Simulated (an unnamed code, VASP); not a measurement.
# WC in VASP and in the unnamed code

POSCAR

```
WC
1.0
    0.0000000000      2.1981657100      2.1981657100
    2.1926840000      0.0054817100      2.1926840000
    2.1926840000      2.1926840000      0.0054817100
W C
1 1
Direct
    0.0000000000      0.0000000000      0.0000000000
    0.5000000000      0.5000000000      0.5000000000
```

INCAR.step1

```
SYSTEM = WC
ALGO = Normal ; EDIFF = 1E-4
ENCUT = 520 ; GGA = PE
ISMEAR = 0 ; LASPH = .TRUE.
LCHARG = .FALSE. ; LREAL = .FALSE.
LWAVE = .TRUE. ; NBANDS = 16
NELM = 60 ; PREC = Accurate
SIGMA = 0.15
```

File INCAR.step2:

```
SYSTEM = WC
ALGO = Normal ; EDIFF = 1E-7
ENCUT = 520 ; ISIF = 2
ISMEAR = 0 ; ISTART = 1
LASPH = .TRUE. ; LCHARG = .FALSE.
LMIXTAU = .TRUE. ; LREAL = .FALSE.
LWAVE = .FALSE. ; METAGGA = R2SCAN
NBANDS = 16 ; NELM = 60
PREC = Accurate ; SIGMA = 0.15
```

File KPOINTS:

```
k-points
0
G
  18 18 18
  0 0 0
```

Input for the unnamed code:

```yaml
crystal:
  lattice:
    - [0.0, 2.19816571, 2.19816571]
    - [2.192684, 0.00548171, 2.192684]
    - [2.192684, 2.192684, 0.00548171]
  atoms:
    - { symbol: W, position: [0.0, 0.0, 0.0] }
    - { symbol: C, position: [0.5, 0.5, 0.5] }
basis:
  ecutwfc: 500
kpoints:
  mp_grid: { grid: [18, 18, 18] }
hamiltonian:
  xc: r2scan
scf:
  occupations: { method: gaussian, width: 0.15 }
output:
  forces: true
  stress: true
  eigenvalues: true
```

Change from the starting cell: strain +0.0050 x Voigt [0, 0, 0, 1, 0, 0], atoms carried along.

Alike in both runs: task single point; functional r2SCAN; k mesh 18 × 18 × 18; occupations gaussian, width 0.15 eV; no spin polarisation.

|  | VASP | unnamed code |
| --- | --- | --- |
| version | VASP 6.6.1 | unnamed code |
| potentials or method | VASP PAW PBE potentials, release 64 (W_sv, C) | scalar-relativistic, plane waves, PAW |
| plane-wave cutoff (eV) | 520 | 500 |
| valence electrons in the cell | 18 | 18 |

|  | VASP | unnamed code | unnamed code less VASP |
| --- | --- | --- | --- |
| gap on the k mesh at the Fermi level (eV) | none | none | - |
| pressure (GPa) | -3.7 | -5.2 | -1.59 |
| traceless stress, the component that is largest in VASP (GPa) | -0.78 | -0.78 | -0.001 |

VASP's potentials were made for PBE, not for r2SCAN. A gap of «none» marks a metal or a gap that the smearing closes. The functional is the same, so the differences come from potentials, cutoffs and numerics.

Spin-orbit coupling is off throughout.

Cost of the runs:

- unnamed code: 33 s of wall time on 1 thread of an Intel Xeon at 2.7 GHz, started by `dft run input.yaml --threads 1 --pin off --max-ram 2560MiB --backend cpu --events-out ev --progress --plain --runs-dir out`.

Each time is that of a single run on a shared host, so it is rough. A time includes anything else that the run computed. The unnamed code was a development build. These times show the scale of the cost.
